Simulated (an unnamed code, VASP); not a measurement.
WC: VASP beside the unnamed code

The input INCAR:

```
SYSTEM = WC
PREC = Accurate
ENCUT = 600
EDIFF = 1E-7
ISMEAR = 0
SIGMA = 0.2
LREAL = .False.
LASPH = .True.
NELM = 120
ALGO = Normal
ISIF = 3
LWAVE = .False.
LCHARG = .False.
GGA = PE
IBRION = 2
NSW = 36
EDIFFG = -0.08
GGA_COMPAT = .False.
NELMIN = 4
```

File KPOINTS:

```
Automatic mesh
0
Gamma
  6 6 6
  0 0 0
```

File POSCAR:

```
WC
1.0
    3.1638529300      0.0000000000      0.0000000000
    0.0000000000      3.1638529300      0.0000000000
    0.0000000000      0.0000000000      3.1638529300
W C
1 1
Direct
    0.0000000000      0.0000000000      0.0000000000
    0.5000000000      0.5000000000      0.5000000000
```

Input for the unnamed code:

```yaml
crystal:
  lattice:
    - [3.16385293, 0.0, 0.0]
    - [0.0, 3.16385293, 0.0]
    - [0.0, 0.0, 3.16385293]
  atoms:
    - { symbol: W, position: [0.0, 0.0, 0.0] }
    - { symbol: C, position: [0.5, 0.5, 0.5] }
basis:
  ecutwfc: 420
kpoints:
  mp_grid: { grid: [6, 6, 6] }
hamiltonian:
  xc: pbe
scf:
  occupations: { method: gaussian, width: 0.2 }
  lower_state_search: "off"
output:
  forces: true
  stress: true
  eigenvalues: true
relax:
  adjacent_minimum: "off"
  f_tol: 0.08
  max_steps: 16
  cell: { stress_tol: 0.8 }
```

Alike in both runs: task relaxation of cell and atoms; functional PBE; k mesh 6 × 6 × 6; occupations gaussian, width 0.2 eV; no spin polarisation.

|  | VASP | unnamed code |
| --- | --- | --- |
| version | VASP 6.6.1 | unnamed code |
| potentials or method | VASP PAW PBE potentials, release 64 (W_sv, C), cutoff 600 eV | scalar-relativistic, plane waves, PAW |
| valence electrons in the cell | 18 | 18 |

```tsv
	VASP	unnamed code	unnamed code less VASP
gap on the k mesh at the Fermi level, each at its own relaxed structure (eV)	none	none	-
relaxed volume (Å³/atom)	10.15	10.11	-0.039
relaxed cell length with the largest relative difference (Å)	2.728	2.724	-0.0035
```

A gap of «none» marks a metal or a gap that the smearing closes.

Neither program's run includes spin-orbit coupling. Noted on VASP's run: the volume moved by over 15 %.

Run times:

|  | VASP | unnamed code |
| --- | --- | --- |
| wall time | not given | 3.8 s |
| run on | 1 core | 1 thread |
| processor | AMD EPYC 9R45 (Zen 5) | Arm Neoverse V2 |
| launch command | `mpirun -np 1 vasp_std > vasp.out` | `dft run input.yaml --threads 1 --pin off --max-ram 2560MiB --backend cpu --events-out ev --progress --plain --runs-dir out` |

Each run was timed once on a host shared with other jobs, which can slow it. The unnamed code's time covers its whole relaxation, of 6 steps. The unnamed code was a development build. These times show the scale of the cost.
